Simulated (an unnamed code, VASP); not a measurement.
One calculation of Zn, two programs

```xyz
2
Lattice="2.6700 0.0000 0.0000 -1.3350 2.3123 0.0000 0.0000 0.0000 4.9660" Properties=species:S:1:pos:R:3 pbc="T T T"
Zn   -0.1202    1.4722    1.0180
Zn    1.4552    0.8401    3.9480
```

Change from the starting cell: shortest bond scaled by 0.82, LAPW.

Alike in both runs: task single point; functional PBE; k mesh 13 × 13 × 6; occupations fermi-dirac, width 0.05 eV; no spin polarisation.

```csv
,VASP,unnamed code
version,VASP 6.6.1,unnamed code
potentials or method,"VASP PAW PBE potentials, release 64 (Zn), cutoff 520 eV","all-electron LAPW, scalar-relativistic"
```

VASP gave:

| Property | Result |
| --- | --- |
| pressure (GPa) | 6.0 |
| traceless stress, the component that is largest in VASP (GPa) | 5.46 |
| rms of the force components (eV/Å) | 0.926 |

Problem. Which values does the unnamed code return?

Solution. Pressure (GPa): 5.5; traceless stress, the component that is largest in VASP (GPa): 5.49; rms of the force components (eV/Å): 0.909.

Atom by atom the forces differ by 0.018 eV/Å (rms over components). The unnamed code ran all-electron here, and VASP with PAW potentials.

Run times:

|  | VASP | unnamed code |
| --- | --- | --- |
| wall time | not given | 31 s |
| run on | 1 core | 1 thread |
| processor | Intel Xeon 8259CL | Intel Xeon 6975P-C (Granite Rapids) |
| launch command | `mpirun -np 1 vasp_std > vasp.out` | `dft run input.yaml --threads 1 --pin off --max-ram 2048MiB --backend cpu --events-out ev --progress --plain --runs-dir out` |

Each time is that of a single run on a host shared with other jobs, which can slow it. A run may also have computed things that aren't shown. The unnamed code was a development build. These times show the scale of the cost.
